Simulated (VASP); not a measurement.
Write the native input for VASP 6.6.1 that does the following.

```
Task                   : single point
Functional             : PBE
Dispersion             : D3(BJ)
Potentials or basis    : VASP PAW PBE potentials, release 64 (Zr_sv, S)
Cutoff                 : 500 eV
k mesh                 : 12 × 12 × 6
Occupations            : gaussian, width 0.05 eV
Spin                   : no spin polarisation
Dipole correction      : no
Further INCAR settings : ALGO = Normal; EDIFF = 1e-06; NBANDS = 19
```

The structure of ZrS2 lies in POSCAR:

```
ZrS2
1.0
    3.3623932513      0.0000000000      0.0000000000
   -1.6811966256      3.1480194304      0.0000000000
    0.0000000000      0.0000000000      5.7227453969
Zr S
1 2
Direct
    0.0000000000      0.0000000000      0.0000000000
    0.3333333333      0.6666666667      0.2552453888
    0.6666666667      0.3333333333      0.7447546112
```

This cell differs from its parent crystal: strain -0.0750 x Voigt [1, 0, 0, 0, 0, 0].

These files were run (other wordings do the same):

INCAR

```
SYSTEM = ZrS2
ALGO = Normal ; EDIFF = 1E-6
ENCUT = 500 ; GGA = PE
GGA_COMPAT = .FALSE. ; ISIF = 2
ISMEAR = 0 ; IVDW = 12
LASPH = .TRUE. ; LCHARG = .TRUE.
LELF = .TRUE. ; LREAL = .FALSE.
LVHAR = .TRUE. ; LWAVE = .FALSE.
NBANDS = 19 ; NELM = 120
PREC = Accurate ; SIGMA = 0.05
```

KPOINTS

```
k-points
0
G
  12 12 6
  0 0 0
```

Potentials or basis: VASP PAW PBE potentials, release 64 (Zr_sv, S).

Run with:

```console
$ cat potpaw_PBE.64/Zr_sv/POTCAR potpaw_PBE.64/S/POTCAR > POTCAR
$ mpirun -np 1 vasp_std > vasp.out
```

It gave:

```yaml
Pressure: 9.8 GPa
Largest_force: 0.996 eV/Å
Band_gap_on_the_k_mesh: 0.12 eV (least direct gap 0.83 eV)
Dispersion_energy_per_atom: -0.394 eV
```

Caveat: the cell differs from its parent crystal (strain -0.0750 x Voigt [1, 0, 0, 0, 0, 0]); the stress differs along the axes, from 5 to 18 GPa; semilocal functionals underestimate gaps, and a narrow one can read as zero.

It took 6.9 min on 1 thread of Intel Xeon 8259CL (shared host), peak memory 0.37 GiB.
